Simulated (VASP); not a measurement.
# W in VASP: further runs

The runs below take W through single point, elastic constants, with PBE+D3(BJ)+U, PBEsol+D4+U, r2SCAN.

All numbers are computed with VASP 6.6.1; they aren't measurements. Logs are shortened: lines on timing, memory, paths and dates and some standing lists are left out, and cuts for length are marked.

### Step 1. The cell of the first run

The structure is cubic, space group Im-3m (No. 229). Conventional cell: a = 3.165 Å, b = 3.165 Å, c = 3.165 Å, α = 90.00°, β = 90.00°, γ = 90.00°. W (site symmetry m-3m) has 14 W at 2.74 to 3.16 Å within 3.6 Å.

### Step 2. Single point, PBE+D3(BJ)+U

POSCAR reads:

```
W
1.0
   -1.5823450000      1.5823450000      1.5823450000
    1.5823450000     -1.5823450000      1.5823450000
    1.5823450000      1.5823450000     -1.5823450000
W
1
Direct
    0.0000000000      0.0000000000      0.0000000000
```

INCAR.step1 reads:

```
ALGO = Normal
EDIFF = 1E-6
ENCUT = 520
GGA = PE
ISIF = 2
ISMEAR = -1
IVDW = 12
LASPH = T
LCHARG = T
LDAU = T
LDAUJ = 0
LDAUL = 2
LDAUPRINT = 1
LDAUTYPE = 2
LDAUU = 8
LMAXMIX = 4
LREAL = F
LWAVE = F
NBANDS = 13
NELM = 150
PREC = Accurate
SIGMA = 0.1
```

KPOINTS.step1 reads:

```
k-points
0
Gamma
  12 12 12
```

INCAR.step2 reads:

```
ALGO = Normal
EDIFF = 1E-6
ENCUT = 520
GGA = PE
ICHARG = 11
ISIF = 2
ISMEAR = -5
IVDW = 12
LASPH = T
LCHARG = F
LDAU = T
LDAUJ = 0
LDAUL = 2
LDAUPRINT = 1
LDAUTYPE = 2
LDAUU = 8
LMAXMIX = 4
LORBIT = 11
LREAL = F
LWAVE = F
NBANDS = 13
NEDOS = 1001
NELM = 150
PREC = Accurate
SIGMA = 0.1
```

KPOINTS.step2 reads:

```
k-points
0
Gamma
  18 18 18
```

Potentials or basis: VASP PAW PBE potentials, release 64 (W_sv).

Command:

```
cat potpaw_PBE.64/W_sv/POTCAR > POTCAR
cp INCAR.step1 INCAR
cp KPOINTS.step1 KPOINTS
mpirun -np 1 vasp_std > vasp.out
cp INCAR.step2 INCAR
cp KPOINTS.step2 KPOINTS
mpirun -np 1 vasp_std > vasp.out
```

OUTCAR:

```text
EDIFF = 1E-6
   ENCUT = 520
   GGA = PE
   ICHARG = 11
   ISIF = 2
   ISMEAR = -5
   IVDW = 12
   LASPH = T
   LORBIT = 11
   LREAL = F
   NELM = 150
   PREC = Accurate
 IVDW          = 12

 ion  position               nearest neighbor table
   1  0.000  0.000  0.000-

  LATTYP: Found a body centered cubic cell.
 ALAT       =     3.1646900000

  Lattice vectors:

 A1 = (  -1.5823450000,   1.5823450000,   1.5823450000)
 A2 = (   1.5823450000,  -1.5823450000,   1.5823450000)
 A3 = (   1.5823450000,   1.5823450000,  -1.5823450000)

Analysis of symmetry for initial positions (statically):
=====================================================================
 Subroutine PRICEL returns:
 Original cell was already a primitive cell.

 Routine SETGRP: Setting up the symmetry group for a
 body centered cubic supercell.

 Subroutine GETGRP returns: Found 48 space group operations
 (whereof 48 operations were pure point group operations)
 out of a pool of 48 trial point group operations.

The static configuration has the point symmetry O_h .

Analysis of symmetry for dynamics (positions and initial velocities):
=====================================================================
 Subroutine PRICEL returns:
 Original cell was already a primitive cell.

 Routine SETGRP: Setting up the symmetry group for a
 body centered cubic supercell.

 Subroutine GETGRP returns: Found 48 space group operations
 (whereof 48 operations were pure point group operations)
 out of a pool of 48 trial point group operations.

The dynamic configuration has the point symmetry O_h .

 Subroutine INISYM returns: Found 48 space group operations
 (whereof 48 operations are pure point group operations),
 and found     1 'primitive' translations

----------------------------------------------------------------------------------------

                                     Primitive cell

  volume of cell :      15.8476

  direct lattice vectors                    reciprocal lattice vectors
    -1.582345000  1.582345000  1.582345000     0.000000000  0.315986716  0.315986716
     1.582345000 -1.582345000  1.582345000     0.315986716  0.000000000  0.315986716
     1.582345000  1.582345000 -1.582345000     0.315986716  0.315986716  0.000000000

  length of vectors
[... 148 lines left out ...]
  o =  0.1890  v =  0.0000  0.0000  0.0000  0.0000  0.0000  0.0000  0.0000  1.0000 -0.0000 -0.0000      0.0000  0.0000  0.0000  0.0000  0.0000  0.0000  0.0000  0.0000  0.0000  0.0000
  o =  0.4102  v =  0.0000  0.0000  0.0000  0.0000  0.0000  0.0000  0.9983 -0.0000 -0.0585  0.0000      0.0000  0.0000  0.0000  0.0000  0.0000  0.0000  0.0000  0.0000  0.0000  0.0000
  o =  0.4102  v =  0.0000  0.9983 -0.0000 -0.0585  0.0000  0.0000  0.0000  0.0000  0.0000  0.0000      0.0000  0.0000  0.0000  0.0000  0.0000  0.0000  0.0000  0.0000  0.0000  0.0000
  o =  0.4102  v =  0.0000  0.0000  0.0000  0.0000  0.0000  0.0000  0.0585  0.0000  0.9983  0.0000      0.0000  0.0000  0.0000  0.0000  0.0000  0.0000  0.0000  0.0000  0.0000  0.0000
  o =  0.4102  v =  0.0000  0.0585  0.0000  0.9983  0.0000  0.0000  0.0000  0.0000  0.0000  0.0000      0.0000  0.0000  0.0000  0.0000  0.0000  0.0000  0.0000  0.0000  0.0000  0.0000
  o =  0.4102  v =  0.0000  0.0000  0.0000  0.0000  0.0000  1.0000  0.0000  0.0000  0.0000  0.0000      0.0000  0.0000  0.0000  0.0000  0.0000  0.0000  0.0000  0.0000  0.0000  0.0000
  o =  0.4102  v =  1.0000  0.0000  0.0000  0.0000  0.0000  0.0000  0.0000  0.0000  0.0000  0.0000      0.0000  0.0000  0.0000  0.0000  0.0000  0.0000  0.0000  0.0000  0.0000  0.0000

 number of electron      14.0000004 magnetization

 Free energy of the ion-electron system (eV)
  ---------------------------------------------------
  ext. energy  EPLUGINS =         0.00000000
  ---------------------------------------------------
  free energy    TOTEN  =        -4.40082503 eV

  energy without entropy =       -4.40082503  energy(sigma->0) =       -4.40082503

 E-fermi :  12.0975     XC(G=0): -13.6742

 val. band max:       12.1198453178   @ k =   0.5000   0.0000   0.0000
 cond. band min:      12.1926483419   @ k =  -0.3333   0.3333   0.2222
 fundamental gap:      0.0728030241
 Fermi energy:        12.0975008440

 k-point     1 :       0.0000    0.0000    0.0000
  band No.  band energies     occupation
      1     -62.9943      2.00000
      2     -26.5271      2.00000
      3     -26.5271      2.00000
      4     -26.5271      2.00000
      5       1.8201      2.00000
      6      10.7679      2.00000
      7      10.7679      2.00000
      8      10.7679      2.00000
      9      15.7362      0.00000
     10      15.7362      0.00000
     11      25.9907      0.00000
     12      25.9907      0.00000
     13      25.9907      0.00000
[... 354 lines left out ...]
  band No.  band energies     occupation
      1     -62.8615      2.00000
      2     -27.7192      2.00000
      3     -26.9750      2.00000
      4     -26.5900      2.00000
      5       6.1664      2.00000
      6       8.5522      2.00000
      7      11.1825      2.00000
      8      15.0353      0.00000
      9      16.7452      0.00000
     10      18.4121      0.00000
     11      22.5841      0.00000
     12      24.1976      0.00000
     13      28.3877      0.00000

 [... further k-points ...]

------------------------ aborting loop because EDIFF is reached ----------------------------------------

 Edisp (eV)   -0.69548

 E8    (eV) :    -0.3566

  FORCE on cell =-STRESS in cart. coord.  units (eV):
  Direction    XX          YY          ZZ          XY          YZ          ZX
  --------------------------------------------------------------------------------------
  -------------------------------------------------------------------------------------
  Total       2.45884     2.45884     2.45884    -0.00000    -0.00000     0.00000
  in kB     248.58666   248.58666   248.58666    -0.00000    -0.00000     0.00000
  external pressure =      248.59 kB  Pullay stress =        0.00 kB

 VOLUME and BASIS-vectors are now :
 -----------------------------------------------------------------------------
  energy-cutoff  :      520.00
  volume of cell :       15.85
      direct lattice vectors                 reciprocal lattice vectors
    -1.582345000  1.582345000  1.582345000     0.000000000  0.315986716  0.315986716
     1.582345000 -1.582345000  1.582345000     0.315986716  0.000000000  0.315986716
     1.582345000  1.582345000 -1.582345000     0.315986716  0.315986716  0.000000000

 POSITION                                       TOTAL-FORCE (eV/Angst)
 -----------------------------------------------------------------------------------
      0.00000      0.00000      0.00000         0.000000     -0.000000     -0.000000
 -----------------------------------------------------------------------------------
    total drift:                                0.000000      0.000000     -0.000000

  FREE ENERGIE OF THE ION-ELECTRON SYSTEM (eV)
  ---------------------------------------------------
  free  energy   TOTEN  =        -5.0963040683 eV

  energy  without entropy=       -5.0963040683  energy(sigma->0) =       -5.09630407

 total charge

# of ion       s       p       d       tot
------------------------------------------
    1        2.427   6.413   3.161  12.002
```

It took 21 s on 1 thread of Intel Xeon 6975P-C (Granite Rapids), shared host; peak memory 0.16 GiB.

What came out:

```
Valence electrons inside the program's atomic spheres : W 12.00
Dispersion energy per atom                            : -0.695 eV
```

Eigenvalues of the final occupation matrices:
| site | spin | trace | eigenvalues |
| --- | --- | --- | --- |
| site 1 d | 1 | 1.61 | 0.19 0.19 0.41 0.41 0.41 |
| site 1 d | 2 | 1.61 | 0.19 0.19 0.41 0.41 0.41 |

Caveat: spin-orbit coupling is left out, which moves the levels of the heavy elements; U without spin polarisation on a metal has little footing; the U is typed as a test and isn't derived for this compound.

### Step 3. Single point, PBEsol+D4+U (the cell strained at random)

POSCAR reads:

```
W
1.0
   -1.5414370000      1.5565400000      1.5286110000
    1.5884360000     -1.5938060000      1.6128760000
    1.5784950000      1.6308650000     -1.5658760000
W
1
Direct
    0.0000000000      0.0000000000      0.0000000000
```

INCAR.step1 reads:

```
PREC = Accurate ; ENCUT = 520
EDIFF = 1E-6 ; ISMEAR = -1
SIGMA = 0.15 ; LREAL = F
LASPH = T ; NELM = 150
ALGO = Fast ; ISIF = 2
LWAVE = F ; LCHARG = T
LMAXMIX = 4 ; LDAU = T
LDAUTYPE = 2 ; LDAUL = 2
LDAUU = 5 ; LDAUJ = 0
LDAUPRINT = 1 ; GGA = PS
IVDW = 13 ; NBANDS = 13
```

KPOINTS.step1 reads:

```
Automatic mesh
0
Gamma
  9 9 9
```

INCAR.step2 reads:

```
PREC = Accurate ; ENCUT = 520
EDIFF = 1E-6 ; ISMEAR = -5
SIGMA = 0.15 ; LREAL = F
LASPH = T ; NELM = 150
ALGO = Fast ; ISIF = 2
LWAVE = F ; LCHARG = F
LMAXMIX = 4 ; LDAU = T
LDAUTYPE = 2 ; LDAUL = 2
LDAUU = 5 ; LDAUJ = 0
LDAUPRINT = 1 ; GGA = PS
IVDW = 13 ; LORBIT = 11
NEDOS = 2001 ; ICHARG = 11
```

KPOINTS.step2 reads:

```
Automatic mesh
0
Gamma
  14 14 14
```

Potentials or basis: VASP PAW PBE potentials, release 64 (W_sv).

Command:

```
cat potpaw_PBE.64/W_sv/POTCAR > POTCAR
cp INCAR.step1 INCAR
cp KPOINTS.step1 KPOINTS
mpirun -np 1 vasp_std > vasp.out
cp INCAR.step2 INCAR
cp KPOINTS.step2 KPOINTS
mpirun -np 1 vasp_std > vasp.out
```

OUTCAR:

```text
PREC = Accurate
   ENCUT = 520
   EDIFF = 1E-6
   ISMEAR = -5
   LREAL = F
   LASPH = T
   NELM = 150
   ISIF = 2
   GGA = PS
   IVDW = 13
   LORBIT = 11
   ICHARG = 11

 ion  position               nearest neighbor table
   1  0.000  0.000  0.000-

  LATTYP: Found a triclinic cell.
 ALAT       =     7.1734384577
 B/A-ratio  =     0.6312218588
 C/A-ratio  =     0.3859312651
 COS(alpha) =     0.0091097675
 COS(beta)  =     0.2615981091
 COS(gamma) =     0.9512933874

  Lattice vectors:

 A1 = (  -0.0271170000,  -6.4120760000,   3.2160170000)
 A2 = (   0.0099410000,  -3.2246710000,   3.1787520000)
 A3 = (  -1.6254940000,  -1.5935990000,  -1.5756110000)

Analysis of symmetry for initial positions (statically):
=====================================================================
 Subroutine PRICEL returns:
 Original cell was already a primitive cell.

 Routine SETGRP: Setting up the symmetry group for a
 triclinic supercell.

 Subroutine GETGRP returns: Found  2 space group operations
 (whereof  2 operations were pure point group operations)
 out of a pool of  2 trial point group operations.

The static configuration has the point symmetry S_2 .

Analysis of symmetry for dynamics (positions and initial velocities):
=====================================================================
 Subroutine PRICEL returns:
 Original cell was already a primitive cell.

 Routine SETGRP: Setting up the symmetry group for a
 triclinic supercell.

 Subroutine GETGRP returns: Found  2 space group operations
 (whereof  2 operations were pure point group operations)
 out of a pool of  2 trial point group operations.

The dynamic configuration has the point symmetry S_2 .

 Subroutine INISYM returns: Found  2 space group operations
 (whereof  2 operations are pure point group operations),
 and found     1 'primitive' translations

----------------------------------------------------------------------------------------

[... 165 lines left out ...]
  o =  0.4235  v =  0.0000  0.0000  0.0000  0.0000  0.0000 -0.6257  0.5917 -0.0039 -0.5083 -0.0028      0.0000  0.0000  0.0000  0.0000  0.0000  0.0000  0.0000  0.0000  0.0000  0.0000

 number of electron      14.0000000 magnetization

 Free energy of the ion-electron system (eV)
  ---------------------------------------------------
  ext. energy  EPLUGINS =         0.00000000
  ---------------------------------------------------
  free energy    TOTEN  =        -8.36569914 eV

  energy without entropy =       -8.36569914  energy(sigma->0) =       -8.36569914

 E-fermi :  11.7233     XC(G=0): -13.7812

 val. band max:       11.9113769035   @ k =   0.2857  -0.2857   0.3571
 cond. band min:      11.6799818245   @ k =   0.2857  -0.2857   0.2857
 fundamental gap:     -0.2313950790
 Fermi energy:        11.7233164100

 k-point     1 :       0.0000    0.0000    0.0000
  band No.  band energies     occupation
      1     -63.0429      2.00000
      2     -26.6312      2.00000
      3     -26.6223      2.00000
      4     -26.4854      2.00000
      5       1.6369      2.00000
      6       9.8623      2.00000
      7      10.6398      2.00000
      8      10.6934      2.00000
      9      14.5516      0.00000
     10      14.8125      0.00000
     11      25.3679      0.00000
[... 309 lines left out ...]
 k-point    24 :       0.0714    0.1429   -0.0000
  band No.  band energies     occupation
      1     -63.0038      2.00000
      2     -27.0163      2.00000
      3     -26.7058      2.00000
      4     -26.5560      2.00000
      5       3.1977      2.00000
      6       9.3120      2.00000
      7       9.8947      2.00000
      8      12.2161      0.16453
      9      13.8549      0.00000
     10      14.9160      0.00000
     11      27.1596      0.00000

 [... further k-points ...]

------------------------ aborting loop because EDIFF is reached ----------------------------------------

  DFT-D4 for vdW energy calculation

  Edisp (eV):   -0.42076

  FORCE on cell =-STRESS in cart. coord.  units (eV):
  Direction    XX          YY          ZZ          XY          YZ          ZX
  --------------------------------------------------------------------------------------
  -------------------------------------------------------------------------------------
  Total       0.91162     0.67412     1.16440    -0.50330     0.49926    -0.58776
  in kB      92.16426    68.15304   117.72003   -50.88344    50.47477   -59.42200
  external pressure =       92.68 kB  Pullay stress =        0.00 kB

 VOLUME and BASIS-vectors are now :
 -----------------------------------------------------------------------------
  energy-cutoff  :      520.00
  volume of cell :       15.85
      direct lattice vectors                 reciprocal lattice vectors
    -1.541437000  1.556540000  1.528611000    -0.008498475  0.317600772  0.322215285
     1.588436000 -1.593806000  1.612876000     0.311107442  0.000050126  0.313666786
     1.578495000  1.630865000 -1.565876000     0.312149151  0.310094083 -0.000991483

 POSITION                                       TOTAL-FORCE (eV/Angst)
 -----------------------------------------------------------------------------------
      0.00000      0.00000      0.00000         0.000000      0.000000      0.000000
 -----------------------------------------------------------------------------------
    total drift:                               -0.000000     -0.000000     -0.000000

  FREE ENERGIE OF THE ION-ELECTRON SYSTEM (eV)
  ---------------------------------------------------
  free  energy   TOTEN  =        -8.7864547286 eV

  energy  without entropy=       -8.7864547286  energy(sigma->0) =       -8.78645473

 total charge

# of ion       s       p       d       tot
------------------------------------------
    1        2.420   6.387   3.239  12.046
```

OSZICAR.step1:

```text
N       E                     dE             d eps       ncg     rms          rms(c)
DAV:   1     0.891060287501E+02    0.89106E+02   -0.74765E+03  9551   0.123E+03
DAV:   2    -0.738249380893E+01   -0.96489E+02   -0.92643E+02 10540   0.317E+02
DAV:   3    -0.901312376719E+01   -0.16306E+01   -0.16256E+01 10585   0.398E+01
DAV:   4    -0.901956010997E+01   -0.64363E-02   -0.64362E-02 10375   0.277E+00
DAV:   5    -0.901961182678E+01   -0.51717E-04   -0.51717E-04 10610   0.234E-01    0.212E+01
RMM:   6    -0.849870984781E+01    0.52090E+00   -0.47566E-01 10390   0.642E+00    0.857E+00
RMM:   7    -0.838744339911E+01    0.11127E+00   -0.35777E-01 10491   0.553E+00    0.118E+00
RMM:   8    -0.839717870629E+01   -0.97353E-02   -0.17191E-02 11502   0.142E+00    0.306E-01
RMM:   9    -0.839819413887E+01   -0.10154E-02   -0.33368E-03 11558   0.658E-01    0.821E-02
RMM:  10    -0.839829711101E+01   -0.10297E-03   -0.45677E-04 11810   0.263E-01    0.216E-02
RMM:  11    -0.839829255483E+01    0.45562E-05   -0.36061E-05 11866   0.792E-02    0.639E-03
RMM:  12    -0.839829280310E+01   -0.24827E-06   -0.83697E-06 11395   0.374E-02
   1 F= -.88190484E+01 E0= -.88052026E+01  d E =-.276916E-01
```

Wall time 2 min (1 thread of Intel Xeon 6975P-C (Granite Rapids), shared host); peak memory 0.35 GiB.

Results:

```
Valence electrons inside the program's atomic spheres : W 12.05
Dispersion energy per atom                            : -0.421 eV
```

Eigenvalues of the final occupation matrices:
| site | spin | trace | eigenvalues |
| --- | --- | --- | --- |
| site 1 d | 1 | 1.65 | 0.22 0.22 0.39 0.39 0.42 |
| site 1 d | 2 | 1.65 | 0.22 0.22 0.39 0.39 0.42 |

Caveat: the cell differs from its parent crystal (the cell strained at random); the PAW data sets were made with another functional, which shifts forces and pressure a little; spin-orbit coupling is left out, which moves the levels of the heavy elements; U without spin polarisation on a metal has little footing; the U is typed as a test and isn't derived for this compound.

### Step 4. Elastic constants, r2SCAN

INCAR reads:

```
PREC = Accurate ; ENCUT = 600
EDIFF = 1E-8 ; ISMEAR = 1
SIGMA = 0.005 ; LREAL = False
LASPH = True ; NELM = 100
ALGO = Normal ; ISIF = 3
LWAVE = False ; LCHARG = True
METAGGA = R2SCAN ; LMIXTAU = True
IBRION = 6 ; NFREE = 2
POTIM = 0.015 ; NSW = 1
```

KPOINTS reads:

```
Automatic mesh
0
Gamma
  8 8 8
```

POSCAR reads:

```
W
1.0
   -1.5823450000      1.5823450000      1.5823450000
    1.5823450000     -1.5823450000      1.5823450000
    1.5823450000      1.5823450000     -1.5823450000
W
1
Direct
    0.0000000000      0.0000000000      0.0000000000
```

Command:

```
cat potpaw_PBE.64/W_sv/POTCAR > POTCAR
mpirun -np 1 vasp_std > vasp.out
```

Wall time 8.3 min (1 thread of Intel Xeon 6975P-C (Granite Rapids), shared host); peak memory 0.22 GiB.

Results (log left out):

* Elastic constants C11, C12, C44: 642, 184, 185 GPa
* Voigt bulk modulus: 337 GPa

Elastic tensor in Voigt notation (GPa, in the Cartesian axes of the cell as first typed):
```
642 184 184   0   0   0
184 642 184   0   0   0
184 184 642   0   0   0
  0   0   0 185   0   0
  0   0   0   0 185   0
  0   0   0   0   0 185
```

Clamped-ion elastic tensor (GPa):
```
642 184 184   0   0   0
184 642 184   0   0   0
184 184 642   0   0   0
  0   0   0 185   0   0
  0   0   0   0 185   0
  0   0   0   0   0 185
```

Note on the elastic constants: the cell is under a pressure of 2.8 GPa, the mean of the first three numbers on the first "in kB" line of OUTCAR. That line isn't among those quoted here. By convention, VASP's IBRION = 6 tables give the curvature of the energy in logarithmic strain, while the moduli and stability follow from the slopes of stress against strain. In a stressed cell the two differ by the pressure in the nine constants of the upper-left block (C11, C12, …, C33). So 2.8 GPa was added to those nine, and the others, such as C44, are unchanged. That makes C11 642 GPa in place of 639, and the Voigt bulk modulus 337 GPa in place of 334.

Caveat: the cell is under stress, which shifts elastic constants; the PAW data sets were made with another functional, which shifts forces and pressure a little; spin-orbit coupling is left out, which moves the levels of the heavy elements.
